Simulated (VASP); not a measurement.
A run of VASP 6.6.1:

File INCAR:

```
SYSTEM = Ge
ALGO     = Normal         ! electronic algorithm
EDIFF    = 1E-6           ! SCF threshold, eV
ENCUT    = 500            ! plane-wave cutoff, eV
GGA      = PE             ! functional
GGA_COMPAT= .False.      
ISIF     = 2              ! what is computed and relaxed
ISMEAR   = -1             ! smearing method
LASPH    = .True.         ! aspherical terms in the spheres
LCHARG   = .True.         ! write CHGCAR
LELF     = .True.         ! ELF
LREAL    = .False.        ! projectors in reciprocal space
LVHAR    = .True.       
LWAVE    = .False.        ! write WAVECAR
NBANDS   = 21             ! bands
NELM     = 120            ! most SCF steps
PREC     = Accurate       ! precision mode
SIGMA    = 0.01           ! smearing width, eV
```

KPOINTS

```
k-points
0
Gamma
  10 10 10
  0 0 0
```

The input POSCAR:

```
Ge
1.0
    0.0000000000      2.8859759802      2.8859759802
    2.8859759802      0.0000000000      2.8859759802
    2.8859759802      2.8859759802      0.0000000000
Ge
2
Direct
    0.5000000000      0.5000000000      0.5000000000
    0.7500000000      0.7500000000      0.7500000000
```

Potentials or basis: VASP PAW PBE potentials, release 64 (Ge_d).

Launch:

```bash
$ cat potpaw_PBE.64/Ge_d/POTCAR > POTCAR
$ mpirun -np 1 vasp_std > vasp.out
```

Hardware: 1 thread of Intel Xeon 8481C, on a shared host.

**Question.** Estimate the wall time of this run.

**Answer.** Run time: 52 s on 1 thread of Intel Xeon 8481C (shared host), peak memory 0.18 GiB. Counts: scf iterations 12, k points 47.
